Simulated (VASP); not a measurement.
Input of a VASP 6.6.1 run:

POSCAR

```
Hf2N
1.0
    5.3693977654      0.0676091837     -0.0100803791
    0.0676091837      5.3410076941     -0.0219378807
   -0.0061511044     -0.0133866191      3.2797232594
Hf N
4 2
Direct
    0.3051421287      0.3155232424      0.0022894410
    0.7149827838      0.7047324257     -0.0067798012
    0.7914297399      0.2086445349      0.4845145773
    0.2056250317      0.8024808480      0.5019572923
    0.0025836130      0.0049123148     -0.0173675411
    0.5018637063      0.5025965176      0.5211968231
```

Contents of INCAR.step1:

```
SYSTEM = Hf2N
ALGO     = Normal         ! electronic algorithm
EDIFF    = 1E-4           ! SCF threshold, eV
ENCUT    = 520            ! plane-wave cutoff, eV
GGA      = PE             ! functional
ISMEAR   = 0              ! smearing method
LASPH    = .TRUE.         ! aspherical terms in the spheres
LCHARG   = .FALSE.        ! write CHGCAR
LREAL    = .FALSE.        ! projectors in reciprocal space
LWAVE    = .TRUE.         ! write WAVECAR
NBANDS   = 34             ! bands
NELM     = 80             ! most SCF steps
PREC     = Accurate       ! precision mode
SIGMA    = 0.1            ! smearing width, eV
```

File INCAR.step2:

```
SYSTEM = Hf2N
ALGO     = Normal         ! electronic algorithm
EDIFF    = 1E-6           ! SCF threshold, eV
ENCUT    = 520            ! plane-wave cutoff, eV
ISIF     = 2              ! what is computed and relaxed
ISMEAR   = 0              ! smearing method
ISTART   = 1            
LASPH    = .TRUE.         ! aspherical terms in the spheres
LCHARG   = .FALSE.        ! write CHGCAR
LMIXTAU  = .TRUE.       
LREAL    = .FALSE.        ! projectors in reciprocal space
LWAVE    = .FALSE.        ! write WAVECAR
METAGGA  = R2SCAN         ! meta-GGA
NBANDS   = 34             ! bands
NELM     = 80             ! most SCF steps
PREC     = Accurate       ! precision mode
SIGMA    = 0.1            ! smearing width, eV
```

The input KPOINTS:

```
k-points
0
G
  1 1 2
  0 0 0
```

Potentials or basis: VASP PAW PBE potentials, release 64 (Hf_pv, N).

Run with:

```bash
$ cat potpaw_PBE.64/Hf_pv/POTCAR potpaw_PBE.64/N/POTCAR > POTCAR
$ cp INCAR.step1 INCAR
$ mpirun -np 1 vasp_std > vasp.out
$ cp INCAR.step2 INCAR
$ mpirun -np 1 vasp_std > vasp.out
```

(1) Estimate the largest force.

(2) Predict the band gap on the k mesh.

(3) What does it give for the pressure?

## Answers

(1) 1.880 eV/Å.

(2) zero (band 25 reaches 6.79 eV, above the bottom of band 26 at 4.58 eV).

(3) -1.4 GPa.

Caveat: the k points lie up to 1.18 Å⁻¹ apart; the PAW data sets were made with another functional, which shifts forces and pressure a little; spin-orbit coupling is left out, which moves the levels of the heavy elements.

The r2SCAN single point behind this (6 atoms in its input) needed 35 s of wall time on one MPI rank of AMD EPYC 9R45 (Zen 5). The host was shared, so the time is rough.
